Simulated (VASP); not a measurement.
# Mg (I4/mmm) in VASP: a series of runs

The runs below take Mg through single point, with PBE, PBE+D3(BJ), BLYP.

Program: VASP 6.6.1. These are calculated values, not measurements. Logs are shortened: lines on timing, memory, paths and dates and some standing lists are left out, and cuts for length are marked.

### Step 1. The cell of the first run

Symmetry: I4/mmm, No. 139, tetragonal system. The conventional cell has a = 3.672 Å, b = 3.672 Å, c = 3.359 Å, α = 90.00°, β = 90.00°, γ = 90.00°. Within 4.1 Å of Mg (site symmetry 4/mmm) lie 14 Mg at 3.09 to 3.67 Å.

### Step 2. Single point, PBE

INCAR

```
SYSTEM = Mg
PREC = Accurate
ENCUT = 600
EDIFF = 1E-6
ISMEAR = -1
SIGMA = 0.039
LREAL = .FALSE.
LASPH = .TRUE.
NELM = 120
ALGO = Normal
ISIF = 2
LWAVE = .FALSE.
LCHARG = .FALSE.
GGA = PE
NBANDS = 7
ISYM = 0
GGA_COMPAT = .FALSE.
```

KPOINTS

```
Automatic mesh
0
G
  1 7 3
  0 0 0
```

POSCAR

```
Mg
1.0
   -1.8359916300      1.8359916300      1.6794040200
    1.8359916300     -1.8359916300      1.6794040200
    1.8359916300      1.8359916300     -1.6794040200
Mg
1
Direct
    0.0000000000      0.0000000000      0.0000000000
```

Potentials or basis: VASP PAW PBE potentials, release 64 (Mg).

Launch:

```
$ cat potpaw_PBE.64/Mg/POTCAR > POTCAR
$ mpirun -np 1 vasp_std > vasp.out
```

OUTCAR:

```text
SYSTEM = Mg
   PREC = Accurate
   ENCUT = 600
   EDIFF = 1E-6
   ISMEAR = -1
   LREAL = .FALSE.
   LASPH = .TRUE.
   NELM = 120
   ISIF = 2
   GGA = PE
   ISYM = 0

 ion  position               nearest neighbor table
   1  0.000  0.000  0.000-

IMPORTANT INFORMATION: All symmetrisations will be switched off!
NOSYMM: (Re-)initialisation of all symmetry stuff for point group C_1.

----------------------------------------------------------------------------------------

                                     Primitive cell

  volume of cell :      22.6442

  direct lattice vectors                    reciprocal lattice vectors
    -1.835991630  1.835991630  1.679404020     0.000000000  0.272332396  0.297724665
     1.835991630 -1.835991630  1.679404020     0.272332396  0.000000000  0.297724665
     1.835991630  1.835991630 -1.679404020     0.272332396  0.272332396  0.000000000

  length of vectors
     3.092269133  3.092269133  3.092269133     0.403490905  0.403490905  0.385136168

  position of ions in fractional coordinates (direct lattice)
     0.000000000  0.000000000  0.000000000

  ion indices of the primitive-cell ions
   primitive index   ion index
                 1           1

----------------------------------------------------------------------------------------

 KPOINTS: Automatic mesh

Automatic generation of k-mesh.
 Grid dimensions read from file:
 generate k-points for:    1    7    3

 Generating k-lattice:

  Cartesian coordinates                     Fractional coordinates (reciprocal lattice)
     0.000000000  0.272332396  0.297724665     1.000000000  0.000000000  0.000000000
     0.038904628  0.000000000  0.042532095     0.000000000  0.142857143  0.000000000
     0.090777465  0.090777465  0.000000000     0.000000000  0.000000000  0.333333333

  Length of vectors
     0.403490905  0.057641558  0.128378723

  Shift w.r.t. Gamma in fractional coordinates (k-lattice)
     0.000000000  0.000000000  0.000000000

 -----------------------------------------------------------------------------
|                                                                             |
|           W    W    AA    RRRRR   N    N  II  N    N   GGGG   !!!           |
|           W    W   A  A   R    R  NN   N  II  NN   N  G    G  !!!           |
|           W    W  A    A  R    R  N N  N  II  N N  N  G       !!!           |
|           W WW W  AAAAAA  RRRRR   N  N N  II  N  N N  G  GGG   !            |
|           WW  WW  A    A  R   R   N   NN  II  N   NN  G    G                |
|           W    W  A    A  R    R  N    N  II  N    N   GGGG   !!!           |
|                                                                             |
|     Your reciprocal lattice and k-lattice belong to different lattice       |
|     classes:                                                                |
|                                                                             |
|        The reciprocal lattice is body-centered tetragonal,                  |
|        whereas your k-lattice is triclinic.                                 |
|                                                                             |
|     Results are often still useful ...                                      |
|                                                                             |
 -----------------------------------------------------------------------------

 WARNING: IBZKPT: internal override: KBLOWUP is changed to .FALSE.
      ... skipping the blow-up phase ...

 Subroutine IBZKPT returns following result:
 ===========================================

 Found     11 irreducible k-points:

 Following reciprocal coordinates:
            Coordinates               Weight
  0.000000  0.000000  0.000000      1.000000
 -0.000000  0.142857  0.000000      2.000000
 -0.000000  0.285714  0.000000      2.000000
 -0.000000  0.428571  0.000000      2.000000
  0.000000  0.000000  0.333333      2.000000
 -0.000000  0.142857  0.333333      2.000000
  0.000000  0.285714  0.333333      2.000000
 -0.000000  0.428571  0.333333      2.000000
  0.000000 -0.428571  0.333333      2.000000
  0.000000 -0.285714  0.333333      2.000000
  0.000000 -0.142857  0.333333      2.000000
   k-points           NKPTS =     11   k-points in BZ     NKDIM =     11   number of bands    NBANDS=      7
   number of dos      NEDOS =    301   number of ions     NIONS =      1
   total plane-waves  NPLWV =  21952
   dimension x,y,z NGX =    28 NGY =   28 NGZ =   28
   dimension x,y,z NGXF=    56 NGYF=   56 NGZF=   56
   ions per type =               1
   NGX,Y,Z   is equivalent  to a cutoff of  15.05, 15.05, 15.05 a.u.
   NGXF,Y,Z  is equivalent  to a cutoff of  30.11, 30.11, 30.11 a.u.
 SYSTEM =  Mg
   PREC   = accura    normal or accurate (medium, high low for compatibility)
   ISTART =      0    job   : 0-new  1-cont  2-samecut
   ICHARG =      2    charge: 1-file 2-atom 10-const
   ISPIN  =      1    spin polarized calculation?
   LNONCOLLINEAR =      F non collinear calculations
   LSORBIT =      F    spin-orbit coupling
   LASPH  =      T    aspherical Exc in radial PAW
   ENCUT  =  600.0 eV  44.10 Ry    6.64 a.u.   6.18  6.18  6.18*2*pi/ulx,y,z
   NELM   =    120;   NELMIN=  2; NELMDL= -5     # of ELM steps
   EDIFF  = 0.1E-05   stopping-criterion for ELM
   LREAL  =      F    real-space projection
   EDIFFG = 0.1E-04   stopping-criterion for IOM
   NSW    =      0    number of steps for IOM
   IBRION =     -1    ionic relax: 0-MD 1-quasi-New 2-CG
   NFREE  =      0    steps in history (QN), initial steepest desc. (CG)
   ISIF   =      2    stress and relaxation
   ISYM   =      0    0-nonsym 1-usesym 2-fastsym
   POTIM  = 0.5000    time-step for ionic-motion
   TEBEG  =    0.0;   TEEND  =   0.0 temperature during run
   PSTRESS=    0.0 pullay stress
   NELECT =       2.0000    total number of electrons
   NUPDOWN=      -1.0000    fix difference up-down
   EMIN   =  10.00;   EMAX   =-10.00  energy-range for DOS
   EFERMI =   0.00;   METHOD = LEGACY
   ISMEAR =    -1;   SIGMA  =   0.04  broadening in eV -4-tet -1-fermi 0-gaus
   EFERMI_NEDOS =   21; number of points for ismear=-14 and -15
   IALGO  =     38    algorithm
   IMIX   =      4    mixing-type and parameters
     AMIX     =   0.40;   BMIX     =  1.00
     AMIX_MAG =   1.60;   BMIX_MAG =  1.00
  volume/ion in A,a.u.               =      22.64       152.81
  Fermi-wavevector in a.u.,A,eV,Ry     =   0.729065  1.377732  7.231974  0.531535
  Thomas-Fermi vector in A             =   1.820694
   LORBIT       =      0    0 simple, 1 ext, 2 COOP (PROOUT), +10 PAW based schemes
   GGA     = PE    functional components
   LHFCALC =     F    Hartree Fock is set to
   AEXX    =    0.0000 exact exchange contribution
   IVDW    =     0    specifies the selected vdW correction
   LEPSILON=     F    determine dielectric tensor
   LRPA    =     F    only Hartree local field effects (RPA)
 non-spin polarized calculation
  energy-cutoff  :      600.00
  volume of cell :       22.64
 maximum number of plane-waves:       760
 NGX is ok and might be reduce to    28
   NGX = 13   NGY = 13   NGZ = 13

 number of electron       2.0000000 magnetization

 Free energy of the ion-electron system (eV)
  ---------------------------------------------------
  ext. energy  EPLUGINS =         0.00000000
  ---------------------------------------------------
  free energy    TOTEN  =        -3.53558525 eV

  energy without entropy =       -3.53558494  energy(sigma->0) =       -3.53558510

 E-fermi :   2.5981     XC(G=0):  -8.5359

 val. band max:        2.0739123897   @ k =   0.0000   0.2857   0.3333
 cond. band min:       3.1222968598   @ k =   0.0000   0.2857   0.3333
 fundamental gap:      1.0483844701
 Fermi energy:         2.5980998533

 k-point     1 :       0.0000    0.0000    0.0000
  band No.  band energies     occupation
      1      -4.2830      2.00000
      2      14.6874      0.00000
      3      16.5316      0.00000
      4      16.5497      0.00000
      5      16.8646      0.00000
      6      17.0854      0.00000
      7      17.0904      0.00000

 k-point     2 :      -0.0000    0.1429    0.0000
  band No.  band energies     occupation
      1      -3.7826      2.00000
      2      12.5174      0.00000
      3      13.2459      0.00000
      4      14.6698      0.00000
      5      14.8867      0.00000
      6      16.7975      0.00000
      7      18.6216      0.00000

 k-point     3 :      -0.0000    0.2857    0.0000
  band No.  band energies     occupation
      1      -2.2973      2.00000
      2       7.6497      0.00000
      3      11.7770      0.00000
      4      12.7951      0.00000
      5      13.3393      0.00000
      6      15.1755      0.00000
      7      19.6939      0.00000

 k-point     4 :      -0.0000    0.4286    0.0000
  band No.  band energies     occupation
      1       0.1176      2.00000
      2       3.5155      0.00000
      3      11.0163      0.00000
      4      11.8368      0.00000
      5      12.5670      0.00000
      6      14.2268      0.00000
      7      21.2382      0.00000

 k-point     5 :       0.0000    0.0000    0.3333
  band No.  band energies     occupation
      1      -1.8260      2.00000
      2       5.2611      0.00000
      3      13.1214      0.00000
      4      13.7044      0.00000
      5      14.7723      0.00000
      6      15.2240      0.00000
      7      19.0052      0.00000

 k-point     6 :      -0.0000    0.1429    0.3333
  band No.  band energies     occupation
      1      -0.3115      2.00000
      2       3.7434      0.00000
      3       9.2052      0.00000
      4      12.2161      0.00000
      5      16.1305      0.00000
      6      17.5854      0.00000
      7      19.2401      0.00000

 k-point     7 :       0.0000    0.2857    0.3333
  band No.  band energies     occupation
      1       2.0739      2.00000
      2       3.1223      0.00000
      3       5.2602      0.00000
      4      11.1249      0.00000
      5      16.9261      0.00000
      6      17.8455      0.00000
      7      19.3792      0.00000

 k-point     8 :      -0.0000    0.4286    0.3333
  band No.  band energies     occupation
      1       1.7147      2.00000
      2       3.5487      0.00000
      3       5.6295      0.00000
      4      10.8973      0.00000
      5      15.4653      0.00000
      6      17.3689      0.00000
      7      20.6219      0.00000

 k-point     9 :       0.0000   -0.4286    0.3333
  band No.  band energies     occupation
      1      -0.5568      2.00000
      2       4.8226      0.00000
      3       9.5761      0.00000
      4      11.5135      0.00000
      5      13.8556      0.00000
      6      15.7844      0.00000
      7      19.0217      0.00000

 k-point    10 :       0.0000   -0.2857    0.3333
  band No.  band energies     occupation
      1      -1.9499      2.00000
      2       6.9978      0.00000
      3      10.7660      0.00000
      4      12.6794      0.00000
      5      13.3904      0.00000
      6      15.6517      0.00000
      7      20.8474      0.00000

 k-point    11 :       0.0000   -0.1429    0.3333
  band No.  band energies     occupation
      1      -2.3783      2.00000
      2       7.6124      0.00000
      3      10.1803      0.00000
      4      13.0803      0.00000
      5      15.5669      0.00000
      6      17.3821      0.00000
      7      19.8706      0.00000

------------------------ aborting loop because EDIFF is reached ----------------------------------------

  FORCE on cell =-STRESS in cart. coord.  units (eV):
  Direction    XX          YY          ZZ          XY          YZ          ZX
  --------------------------------------------------------------------------------------
  -------------------------------------------------------------------------------------
  Total       -0.9732748     -2.1756169     -0.4892785      1.7271609     -1.4861881      2.7615349
  in kB      -68.8635615   -153.9346646    -34.6186532    122.2043862   -105.1544807    195.3909937
  external PRESSURE =     -85.8056264 kB  Pullay stress =       0.0000000 kB

 VOLUME and BASIS-vectors are now :
 -----------------------------------------------------------------------------
  energy-cutoff  :      600.00
  volume of cell :       22.64
      direct lattice vectors                 reciprocal lattice vectors
    -1.835991630  1.835991630  1.679404020     0.000000000  0.272332396  0.297724665
     1.835991630 -1.835991630  1.679404020     0.272332396  0.000000000  0.297724665
     1.835991630  1.835991630 -1.679404020     0.272332396  0.272332396  0.000000000

 POSITION                                       TOTAL-FORCE (eV/Angst)
 -----------------------------------------------------------------------------------
      0.00000      0.00000      0.00000        -0.000000     -0.000000     -0.000000
 -----------------------------------------------------------------------------------
    total drift:                               -0.000000     -0.000000     -0.000000

  FREE ENERGIE OF THE ION-ELECTRON SYSTEM (eV)
  ---------------------------------------------------
  free  energy   TOTEN  =        -3.5355852539 eV

  energy  without entropy=       -3.5355849418  energy(sigma->0) =       -3.53558510
```

Run time: 6 s. Hardware: 1 thread of Intel Xeon 8259CL, shared host; peak memory 0.15 GiB.

The run converged, but its numbers aren't listed here, since they failed a check.

Caveat: the k points lie up to 2.04 Å⁻¹ apart; the mesh shows a gap though the element is a metal.

### Step 3. Single point, PBE+D3(BJ), collinear spin

INCAR

```
  PREC = Accurate
  ENCUT = 600
  EDIFF = 1E-6
  ISMEAR = 0
  SIGMA = 0.1
  LREAL = F
  LASPH = T
  NELM = 200
  ALGO = Normal
  ISIF = 2
  LWAVE = F
  LCHARG = F
  ISPIN = 2
  MAGMOM = 0.37
  LORBIT = 11
  GGA = PE
  IVDW = 12
  NBANDS = 11
  NELECT = 1.0
  GGA_COMPAT = F
```

KPOINTS

```
Automatic mesh
0
Gamma
  2 2 2
```

POSCAR is that of step 2.

Potentials or basis: VASP PAW PBE potentials, release 64 (Mg).

Launch:

```
$ cat potpaw_PBE.64/Mg/POTCAR > POTCAR
$ mpirun -np 1 vasp_std > vasp.out
```

Run time: 15 s. Hardware: 1 thread of Intel Xeon 8259CL, shared host; peak memory 0.17 GiB.

The run converged. Its results:

| Item | Value |
| --- | --- |
| Free energy | -2.6852 eV |
| Net moment | 0.75 μB per cell |
| Site moments | Mg +0.11 μB |
| Valence electrons inside the program's atomic spheres | Mg 0.16 |
| Dispersion energy per atom | -0.288 eV |

Levels at points of the mesh, in eV from the Fermi level:
Spin up:
```csv
k point,band 1,band 2,band 3,band 4,band 5,band 6
"(0.00, 0.00, 0.00)",-5.66,13.37,15.23,15.23,15.42,15.76
"(0.50, 0.00, 0.00)",-0.05,0.71,9.54,10.41,11.07,12.75
"(0.50, 0.50, 0.00)",-0.41,0.01,11.20,11.91,12.86,13.43
"(0.50, 0.50, 0.50)",4.59,4.59,4.93,5.39,6.75,9.45
```
Spin down:
```csv
k point,band 1,band 2,band 3
"(0.00, 0.00, 0.00)",-4.39,14.37,16.11
"(0.50, 0.00, 0.00)",1.43,1.73,10.95
"(0.50, 0.50, 0.00)",1.01,1.10,12.46
"(0.50, 0.50, 0.50)",5.68,5.68,6.61
```

Caveat: the k points lie up to 1.27 Å⁻¹ apart; the cell carries a net charge on a neutralising background, which shifts energy and pressure; the cell is charged against a uniform background, so pressure and absolute levels hang on convention.

### Step 4. Single point, BLYP

INCAR

```
PREC = Accurate
ENCUT = 600
EDIFF = 1E-6
ISMEAR = 0
SIGMA = 0.1
LREAL = F
LASPH = T
NELM = 120
ALGO = Normal
ISIF = 2
LWAVE = F
LCHARG = T
GGA = B5
ALDAX = 1.0
AGGAX = 1.0
AGGAC = 1.0
ALDAC = 0.0
LELF = T
LVHAR = T
NBANDS = 7
GGA_COMPAT = F
```

KPOINTS

```
Automatic mesh
0
Gamma
  4 4 4
```

POSCAR is that of step 3.

Launch:

```
$ cat potpaw_PBE.64/Mg/POTCAR > POTCAR
$ mpirun -np 1 vasp_std > vasp.out
```

It took 17 s on 1 thread of Intel Xeon 8259CL, shared host; peak memory 0.15 GiB.

The run converged. Its results:

- Free energy: -0.7411 eV
- Pressure: 0.9 GPa
- Band gap on the k mesh: zero (bands 1 and 2 overlap by 4.58 eV)

Stress tensor (GPa, compression positive):
```
 1.69  0.00  0.00
 0.00  1.69  0.00
 0.00  0.00 -0.56
```

Levels at points of the mesh, in eV from the Fermi level:
```
           k point  band 1  band 2  band 3  band 4  band 5  band 6
(0.00, 0.00, 0.00)   -6.83   12.05   13.89   13.89   14.34   14.37
(0.50, 0.00, 0.00)   -1.14   -0.55    8.37    9.02    9.93   11.43
(0.50, 0.50, 0.00)   -1.53   -1.22    9.99   10.53   11.69   12.15
(0.50, 0.50, 0.50)    3.35    3.35    3.89    4.37    5.50    7.89
```

Caveat: the k points lie up to 0.63 Å⁻¹ apart, too coarse for converged energies and pressures of a metal; the PAW data sets were made with another functional, which shifts forces and pressure a little.

### Step 5. Single point, PBE

INCAR

```
PREC = Accurate
ENCUT = 600
EDIFF = 1E-6
ISMEAR = 0
SIGMA = 0.1
LREAL = False
LASPH = True
NELM = 120
ALGO = Normal
ISIF = 2
LWAVE = False
LCHARG = True
GGA = PE
LELF = True
LVHAR = True
NBANDS = 7
ISYM = 0
GGA_COMPAT = False
```

KPOINTS

```
regular mesh
0
Gamma
  2 3 6
```

POSCAR is that of step 4.

Launch:

```
$ cat potpaw_PBE.64/Mg/POTCAR > POTCAR
$ mpirun -np 1 vasp_std > vasp.out
```

Wall time 10 s (1 thread of Intel Xeon 8259CL, shared host); peak memory 0.15 GiB.

The run converged. Its results:

```yaml
Free_energy: -1.3948 eV
Pressure: 0.8 GPa
Band_gap_on_the_k_mesh: zero (bands 1 and 2 overlap by 2.08 eV)
```

Stress tensor (GPa, compression positive):
```
 1.22  1.81 -7.17
 1.81  1.22  7.17
-7.17  7.17 -0.19
```

Levels at points of the mesh, in eV from the Fermi level:
```tsv
k point	band 1	band 2	band 3	band 4	band 5	band 6
(0.00, 0.00, 0.00)	-7.35	11.62	13.47	13.48	13.80	14.03
(0.50, 0.00, 0.00)	-1.70	-1.01	7.86	8.65	9.42	11.04
(0.00, 0.00, 0.50)	-2.09	-1.67	9.48	10.19	11.17	11.74
(0.50, 0.00, 0.50)	-1.70	-1.01	7.86	8.65	9.42	11.04
```

Caveat: the k points lie up to 1.07 Å⁻¹ apart, too coarse for converged energies and pressures of a metal.

### Step 6. Single point, PBE, collinear spin

INCAR

```
ALGO = Normal
EDIFF = 1E-6
ENCUT = 600
GGA = PE
GGA_COMPAT = F
ISIF = 2
ISMEAR = 0
ISPIN = 2
ISYM = 0
LASPH = T
LCHARG = F
LORBIT = 11
LREAL = F
LWAVE = F
MAGMOM = -5
NBANDS = 11
NELECT = 2.5
NELM = 200
PREC = Accurate
SIGMA = 0.1
```

KPOINTS

```
Automatic mesh
0
Gamma
  2 2 2
  0.5 0.5 0
```

POSCAR is that of step 5.

Potentials or basis: VASP PAW PBE potentials, release 64 (Mg).

Launch:

```
$ cat potpaw_PBE.64/Mg/POTCAR > POTCAR
$ mpirun -np 1 vasp_std > vasp.out
```

It took 19 s on 1 thread of Intel Xeon 8259CL, shared host; peak memory 0.16 GiB.

It converged, with:

* Free energy: -0.1126 eV
* Net moment: 0.00 μB per cell
* Valence electrons inside the program's atomic spheres: Mg 0.44

Levels at points of the mesh, in eV from the Fermi level:
Spin up:
```csv
k point,band 1,band 2,band 3,band 4,band 5,band 6
"(0.25, 0.25, 0.00)",-2.93,2.03,2.79,7.72,12.45,13.23
```
Spin down:
```tsv
k point	band 1	band 2	band 3	band 4	band 5
(0.25, 0.25, 0.00)	-2.93	2.03	2.79	7.72	12.45
```

Caveat: the k points lie up to 1.27 Å⁻¹ apart; the cell carries a net charge on a neutralising background, which shifts energy and pressure; the cell is charged against a uniform background, so pressure and absolute levels hang on convention.
